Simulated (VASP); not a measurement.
# Ga35N35F (a cell with a defect) in VASP: further runs

The runs below take Ga35N35F (a cell with a defect) through single point, with PBE.

Everything below comes from runs of VASP 6.6.1. Logs are shortened: lines on timing, memory, paths and dates and some standing lists are left out, and cuts for length are marked.

### 1 The cell of the first run

The cell holds a defect, 71 atoms: a = 9.656 Å, b = 9.656 Å, c = 10.487 Å, α = 90.00°, β = 90.00°, γ = 120.00°.

### 2 Single point, PBE

Input file INCAR:

```
PREC = Accurate
ENCUT = 520
EDIFF = 1E-6
ISMEAR = 0
SIGMA = 0.01
LREAL = Auto
LASPH = True
NELM = 120
ALGO = Normal
ISIF = 2
LWAVE = False
LCHARG = True
GGA = PE
LELF = True
LVHAR = True
NELECT = 638.0
NBANDS = 360
GGA_COMPAT = False
ISYM = -1
```

Input file KPOINTS:

```
explicit points
1
Reciprocal
  0.25000000   0.25000000   0.25000000 1
```

Input file POSCAR:

```
Ga35N35F
1.0
    9.6558640382      0.0000000010      0.0000000000
   -4.8279320182      8.3622235510      0.0000000000
    0.0000000000      0.0000000000     10.4870679900
Ga N F
35 35 1
Direct
    0.2253873292      0.1119712639      0.2488818402
    0.1019611142      0.2016415212      0.5058973851
    0.2260466470      0.1124475719      0.7498169135
    0.1105599725      0.2214976155      0.9979371221
    0.2271776759      0.4468828785      0.2273483233
    0.1019416549      0.5680339502      0.5059659177
    0.2302404963      0.4484769366      0.7484353954
    0.1105084926      0.5567815902      0.9979777554
    0.2252781687      0.7800209334      0.2489090113
    0.1117635076      0.8898240515      0.4995763050
    0.2259578391      0.7802591669      0.7498042454
    0.1112990711      0.8895457883      0.9995222241
    0.5552549671      0.1108309917      0.2521900235
    0.4505615064      0.2312542929      0.4992406494
    0.5558503170      0.1111920280      0.7488112214
    0.4466562615      0.2241409476      0.9997825878
    0.5573643215      0.4449034046      0.2546253026
    0.5539481206      0.4478046609      0.7460689492
    0.4483117226      0.5580956882      0.9935898444
    0.5573693342      0.7791009349      0.2545814313
    0.4504183869      0.8874405952      0.4992757175
    0.5537982832      0.7726219231      0.7460881682
    0.4465348587      0.8903253606      0.9998258527
    0.8879412210      0.1096142305      0.2509088711
    0.7760410707      0.2214095063      0.4990572405
    0.8875393298      0.1097946874      0.7496174491
    0.7777493555      0.2225416918      1.0000701700
    0.8880484025      0.4444818286      0.2507914409
    0.7688234565      0.5544603504      0.4983241080
    0.8875335910      0.4439508002      0.7496076571
    0.7780185193      0.5563052837      0.9996799347
    0.8896072238      0.7778627093      0.2501503539
    0.7689920633      0.8813837410      0.4985095895
    0.8888940421      0.7775989638      0.7485233663
    0.7779907985      0.8890880060      0.9996274359
    0.2247868810      0.1129626370      0.4374689006
    0.1115154126      0.2216202333      0.1887836134
    0.2229397400      0.1117901758      0.9379215729
    0.1120400315      0.2230981362      0.6887622828
    0.1116140387      0.5564928807      0.1887736404
    0.2200812202      0.4439510225      0.9411741608
    0.1120093944      0.5556652683      0.6885969205
    0.2244838803      0.7795133095      0.4375161563
    0.1124970625      0.8895367393      0.1881195690
    0.2228701195      0.7788670521      0.9379082402
    0.1127307420      0.8897154956      0.6878960753
    0.5543418083      0.1110953275      0.4394705689
    0.4451070303      0.2218668494      0.1866765793
    0.5565493259      0.1121341760      0.9375247043
    0.4459752005      0.2226667047      0.6884038605
    0.5613561623      0.4390410091      0.4332890889
    0.4485695505      0.5577432409      0.1853605967
    0.5581851161      0.4441200930      0.9385025959
    0.4446637189      0.5555106006      0.7006928983
    0.5624131774      0.7923125355      0.4328438472
    0.4448850932      0.8897984620      0.1866995129
    0.5581396775      0.7819469515      0.9385339439
    0.4458497339      0.8898819026      0.6884555863
    0.8916858978      0.1137464445      0.4384958646
    0.7786227294      0.2223955503      0.1886314279
    0.8892516531      0.1117701766      0.9378091922
    0.7788151036      0.2225095440      0.6878958349
    0.8917186836      0.4448428141      0.4384914744
    0.7807520868      0.5571412209      0.1867398565
    0.8891929147      0.4447441479      0.9378264386
    0.7795604019      0.5560864083      0.6876196691
    0.8912156857      0.7790721645      0.4381382922
    0.7807542366      0.8897349763      0.1866986654
    0.8900739107      0.7787175818      0.9372091563
    0.7794153880      0.8896332366      0.6878022906
    0.1996667798      0.4334308162      0.4295343742
```

Potentials or basis: VASP PAW PBE potentials, release 64 (Ga_d, N, F).

On the command line:

```bash
$ cat potpaw_PBE.64/Ga_d/POTCAR potpaw_PBE.64/N/POTCAR potpaw_PBE.64/F/POTCAR > POTCAR
$ mpirun -np 1 vasp_std > vasp.out
```

OUTCAR:

```text
PREC = Accurate
   ENCUT = 520
   EDIFF = 1E-6
   ISMEAR = 0
   LREAL = Auto
   LASPH = True
   NELM = 120
   ISIF = 2
   GGA = PE
   NELECT = 638.0
   ISYM = -1

 ion  position               nearest neighbor table
   1  0.225  0.112  0.249-  48 1.95  44 1.97  37 1.97  36 1.98
   2  0.102  0.202  0.506-  59 1.90  36 1.92  39 1.93  71 2.10
   3  0.226  0.112  0.750-  50 1.95  46 1.97  38 1.97  39 1.98
   4  0.111  0.221  0.998-  41 1.95  61 1.96  38 1.96  37 2.00
   5  0.227  0.447  0.227-  52 1.90  40 1.93  37 1.93  71 2.13
   6  0.102  0.568  0.506-  63 1.90  43 1.92  42 1.92  71 2.11
[... 42 lines left out ...]
  49  0.557  0.112  0.938-  27 1.96  23 1.97  16 1.97  15 1.98
  50  0.446  0.223  0.688-   3 1.95  15 1.96  18 1.98  14 1.99
  51  0.561  0.439  0.433-  29 1.87  14 1.87  17 1.88
  52  0.449  0.558  0.185-   5 1.90  20 1.99  17 1.99  19 2.01
  53  0.558  0.444  0.939-  31 1.95  16 1.95  19 1.96  18 2.02
  54  0.445  0.556  0.701-   7 1.86  18 1.88  22 1.88
  55  0.562  0.792  0.433-  33 1.86  21 1.87  20 1.87
  56  0.445  0.890  0.187-   9 1.95  23 1.96  13 1.97  20 2.00
  57  0.558  0.782  0.939-  35 1.95  23 1.95  19 1.96  22 2.02
  58  0.446  0.890  0.688-  11 1.95  15 1.96  22 1.98  21 1.98
  59  0.892  0.114  0.438-   2 1.90  24 1.97  25 1.97  33 2.04
  60  0.779  0.222  0.189-  28 1.97  24 1.97  27 1.98  13 1.98
  61  0.889  0.112  0.938-   4 1.96  27 1.97  35 1.97  26 1.97
  62  0.779  0.223  0.688-  30 1.96  26 1.96  15 1.97  25 1.98
  63  0.892  0.445  0.438-   6 1.90  28 1.97  25 1.97  29 2.04
  64  0.781  0.557  0.187-  28 1.96  31 1.96  32 1.96  17 2.00
  65  0.889  0.445  0.938-   8 1.96  27 1.97  31 1.97  30 1.97
  66  0.780  0.556  0.688-  30 1.95  34 1.96  18 1.98  29 1.99
  67  0.891  0.779  0.438-  10 1.95  32 1.97  33 1.98  29 1.98
  68  0.781  0.890  0.187-  24 1.96  35 1.96  32 1.96  20 2.00
  69  0.890  0.779  0.937-  12 1.96  31 1.97  35 1.97  34 1.98
  70  0.779  0.890  0.688-  26 1.95  34 1.96  22 1.98  33 1.99
  71  0.200  0.433  0.430-   2 2.10   6 2.11   5 2.13

IMPORTANT INFORMATION: All symmetrisations will be switched off!
NOSYMM: (Re-)initialisation of all symmetry stuff for point group C_1.

----------------------------------------------------------------------------------------

                                     Primitive cell

  volume of cell :     846.7730

  direct lattice vectors                    reciprocal lattice vectors
     9.655864038  0.000000001  0.000000000     0.103564010  0.059792709  0.000000000
    -4.827932018  8.362223551  0.000000000    -0.000000000  0.119585418  0.000000000
     0.000000000  0.000000000 10.487067990     0.000000000  0.000000000  0.095355537

  length of vectors
     9.655864038  9.655864036 10.487067990     0.119585418  0.119585418  0.095355537

  position of ions in fractional coordinates (direct lattice)
     0.225387329  0.111971264  0.248881840
     0.101961114  0.201641521  0.505897385
     0.226046647  0.112447572  0.749816913
     0.110559972  0.221497615  0.997937122
     0.227177676  0.446882878  0.227348323
     0.101941655  0.568033950  0.505965918
[... 63 lines left out ...]
     0.779415388  0.889633237  0.687802291
     0.199666780  0.433430816  0.429534374

  ion indices of the primitive-cell ions
   primitive index   ion index
                 1           1
                 2           2
                 3           3
                 4           4
                 5           5
                 6           6
[... 63 lines left out ...]
                70          70
                71          71

----------------------------------------------------------------------------------------

 KPOINTS: explicit points

Read explicit list of k-points.

 Found      1 k-points:

 Following reciprocal coordinates:
            Coordinates               Weight
  0.250000  0.250000  0.250000      1.000000
   k-points           NKPTS =      1   k-points in BZ     NKDIM =      1   number of bands    NBANDS=    360
   number of dos      NEDOS =    301   number of ions     NIONS =     71
   total plane-waves  NPLWV = 414720
   dimension x,y,z NGX =    72 NGY =   72 NGZ =   80
   dimension x,y,z NGXF=   144 NGYF=  144 NGZF=  160
   ions per type =              35  35   1
   NGX,Y,Z   is equivalent  to a cutoff of  12.40, 12.40, 12.68 a.u.
   NGXF,Y,Z  is equivalent  to a cutoff of  24.79, 24.79, 25.36 a.u.
 SYSTEM =  unknown system
   PREC   = accura    normal or accurate (medium, high low for compatibility)
   ISTART =      0    job   : 0-new  1-cont  2-samecut
   ICHARG =      2    charge: 1-file 2-atom 10-const
   ISPIN  =      1    spin polarized calculation?
   LNONCOLLINEAR =      F non collinear calculations
   LSORBIT =      F    spin-orbit coupling
   LASPH  =      T    aspherical Exc in radial PAW
   ENCUT  =  520.0 eV  38.22 Ry    6.18 a.u.  17.95 17.95 19.50*2*pi/ulx,y,z
   NELM   =    120;   NELMIN=  2; NELMDL= -5     # of ELM steps
   EDIFF  = 0.1E-05   stopping-criterion for ELM
   LREAL  =      T    real-space projection
   EDIFFG = 0.1E-04   stopping-criterion for IOM
   NSW    =      0    number of steps for IOM
   IBRION =     -1    ionic relax: 0-MD 1-quasi-New 2-CG
   NFREE  =      0    steps in history (QN), initial steepest desc. (CG)
   ISIF   =      2    stress and relaxation
   ISYM   =     -1    0-nonsym 1-usesym 2-fastsym
   POTIM  = 0.5000    time-step for ionic-motion
   TEBEG  =    0.0;   TEEND  =   0.0 temperature during run
   PSTRESS=    0.0 pullay stress
   NELECT =     638.0000    total number of electrons
   NUPDOWN=      -1.0000    fix difference up-down
   EMIN   =  10.00;   EMAX   =-10.00  energy-range for DOS
   EFERMI =   0.00;   METHOD = LEGACY
   ISMEAR =     0;   SIGMA  =   0.01  broadening in eV -4-tet -1-fermi 0-gaus
   EFERMI_NEDOS =   21; number of points for ismear=-14 and -15
   IALGO  =     38    algorithm
   IMIX   =      4    mixing-type and parameters
     AMIX     =   0.40;   BMIX     =  1.00
     AMIX_MAG =   1.60;   BMIX_MAG =  1.00
  volume/ion in A,a.u.               =      11.93        80.48
  Fermi-wavevector in a.u.,A,eV,Ry     =   1.489679  2.815085 30.193285  2.219144
  Thomas-Fermi vector in A             =   2.602557
   LORBIT       =      0    0 simple, 1 ext, 2 COOP (PROOUT), +10 PAW based schemes
   GGA     = PE    functional components
   LHFCALC =     F    Hartree Fock is set to
   AEXX    =    0.0000 exact exchange contribution
   IVDW    =     0    specifies the selected vdW correction
   LEPSILON=     F    determine dielectric tensor
   LRPA    =     F    only Hartree local field effects (RPA)
 non-spin polarized calculation
 Gauss-broadening in eV      SIGMA  =   0.01
  energy-cutoff  :      520.00
  volume of cell :      846.77
 maximum number of plane-waves:     22813
 NGX is ok and might be reduce to    72
   NGX = 35   NGY = 35   NGZ = 39

 number of electron     637.9999740 magnetization

 Free energy of the ion-electron system (eV)
  ---------------------------------------------------
  ext. energy  EPLUGINS =         0.00000000
  ---------------------------------------------------
  free energy    TOTEN  =      -422.42701769 eV

  energy without entropy =     -422.42701769  energy(sigma->0) =     -422.42701769

 E-fermi :   5.7184     XC(G=0): -11.4008

 val. band max:        5.6519409771   @ k =   0.2500   0.2500   0.2500
 cond. band min:       7.7935002292   @ k =   0.2500   0.2500   0.2500
 fundamental gap:      2.1415592521
 Fermi energy:         5.7183692370

 k-point     1 :       0.2500    0.2500    0.2500
  band No.  band energies     occupation
      1     -19.4233      2.00000
      2     -10.8691      2.00000
      3     -10.7035      2.00000
      4     -10.6420      2.00000
      5     -10.6060      2.00000
      6     -10.5209      2.00000
[... 323 lines left out ...]
    330       9.7169      0.00000
    331       9.7672      0.00000
 [bands above 331 left out]

------------------------ aborting loop because EDIFF is reached ----------------------------------------

  FORCE on cell =-STRESS in cart. coord.  units (eV):
  Direction    XX          YY          ZZ          XY          YZ          ZX
  --------------------------------------------------------------------------------------
  -------------------------------------------------------------------------------------
  Total       14.3184312     10.6708227     16.1273961     -4.0782164     -0.2041129     -0.2933170
  in kB       27.0918724     20.1902402     30.5146108     -7.7163843     -0.3862016     -0.5549845
  external PRESSURE =      25.9322411 kB  Pullay stress =       0.0000000 kB

 VOLUME and BASIS-vectors are now :
 -----------------------------------------------------------------------------
  energy-cutoff  :      520.00
  volume of cell :      846.77
      direct lattice vectors                 reciprocal lattice vectors
     9.655864038  0.000000001  0.000000000     0.103564010  0.059792709  0.000000000
    -4.827932018  8.362223551  0.000000000    -0.000000000  0.119585418  0.000000000
     0.000000000  0.000000000 10.487067990     0.000000000  0.000000000  0.095355537

 POSITION                                       TOTAL-FORCE (eV/Angst)
 -----------------------------------------------------------------------------------
      1.63572      0.93633      2.61004         0.007687      0.008632      0.000060
      0.01101      1.68617      5.30538         0.010943     -0.022795      0.011468
      1.63979      0.94031      7.86338        -0.000459      0.003090      0.006133
     -0.00182      1.85221     10.46543         0.001410     -0.000054     -0.005348
      0.03608      3.73693      2.38422         0.004534      0.005385     -0.033034
     -1.75809      4.75003      5.30610        -0.011621      0.013565      0.007240
[... 63 lines left out ...]
      3.23084      7.43931      7.21303         0.002350      0.007732      0.002742
     -0.16462      3.62445      4.50456         0.016293      0.014629      0.010006
 -----------------------------------------------------------------------------------
    total drift:                               -0.006705     -0.002404     -0.017173

  FREE ENERGIE OF THE ION-ELECTRON SYSTEM (eV)
  ---------------------------------------------------
  free  energy   TOTEN  =      -422.4270176915 eV

  energy  without entropy=     -422.4270176915  energy(sigma->0) =     -422.42701769
```

Wall time 25 min (1 thread of Intel Xeon Platinum 8259CL at 2.50GHz (Skylake/Cascade Lake), shared host); peak memory 0.93 GiB.

Results:

```yaml
Free_energy: -422.4270 eV
Largest_force: 0.055 eV/Å
```

Forces in eV/Å, atoms in the order of the input:
```
Ga   0.008  0.009  0.000
Ga   0.011 -0.023  0.011
Ga   0.000  0.003  0.006
Ga   0.001  0.000 -0.005
Ga   0.005  0.005 -0.033
Ga  -0.012  0.014  0.007
Ga   0.028  0.014 -0.014
Ga   0.002 -0.003 -0.007
Ga   0.009  0.002 -0.001
Ga  -0.004 -0.004 -0.003
Ga   0.000  0.004  0.009
Ga   0.003  0.003  0.004
Ga  -0.004  0.001  0.001
Ga   0.008  0.045 -0.010
Ga   0.001  0.003  0.001
Ga   0.006  0.001  0.006
Ga   0.001  0.005  0.034
Ga  -0.024  0.018 -0.031
Ga   0.004  0.003 -0.023
Ga   0.004 -0.001  0.034
Ga   0.036 -0.015 -0.013
Ga   0.001 -0.029 -0.029
Ga   0.007  0.002  0.002
Ga  -0.005 -0.009  0.002
Ga  -0.007 -0.002 -0.003
Ga  -0.006 -0.001  0.002
Ga  -0.003 -0.003  0.000
Ga  -0.008  0.000  0.004
Ga  -0.047 -0.015 -0.013
Ga  -0.007 -0.004 -0.001
Ga  -0.003 -0.003 -0.001
Ga  -0.005 -0.001 -0.001
Ga  -0.038 -0.037 -0.015
Ga  -0.002 -0.004  0.002
Ga  -0.007  0.000  0.002
N   -0.006  0.007  0.005
N    0.011  0.001  0.000
N   -0.002  0.000  0.000
N    0.003  0.002 -0.008
N    0.007  0.007  0.002
N   -0.009 -0.003  0.003
N    0.005 -0.001 -0.006
N    0.003 -0.008  0.005
N   -0.005 -0.004 -0.005
N    0.000 -0.002 -0.002
N   -0.002  0.000 -0.001
N    0.002  0.003  0.002
N   -0.008 -0.003  0.002
N   -0.001  0.000 -0.003
N    0.000 -0.004  0.000
N    0.011 -0.007  0.003
N   -0.004 -0.004  0.007
N    0.005 -0.004  0.011
N   -0.005 -0.004  0.022
N    0.004  0.013  0.001
N   -0.003 -0.008  0.000
N   -0.001  0.008  0.012
N   -0.002 -0.002  0.000
N    0.004 -0.002  0.001
N    0.000 -0.002 -0.003
N    0.000  0.004  0.001
N    0.001  0.000  0.000
N   -0.002  0.007  0.000
N    0.005 -0.002  0.002
N    0.004  0.002  0.002
N    0.007 -0.003  0.004
N    0.006  0.004  0.002
N    0.002  0.005  0.002
N    0.001 -0.001 -0.003
N    0.002  0.008  0.003
F    0.016  0.015  0.010
```

Caveat: the cell carries a net charge on a neutralising background, which shifts energy and pressure; the cell is charged against a uniform background, so pressure and absolute levels hang on convention.

(Part 1 of 2 ends here.)
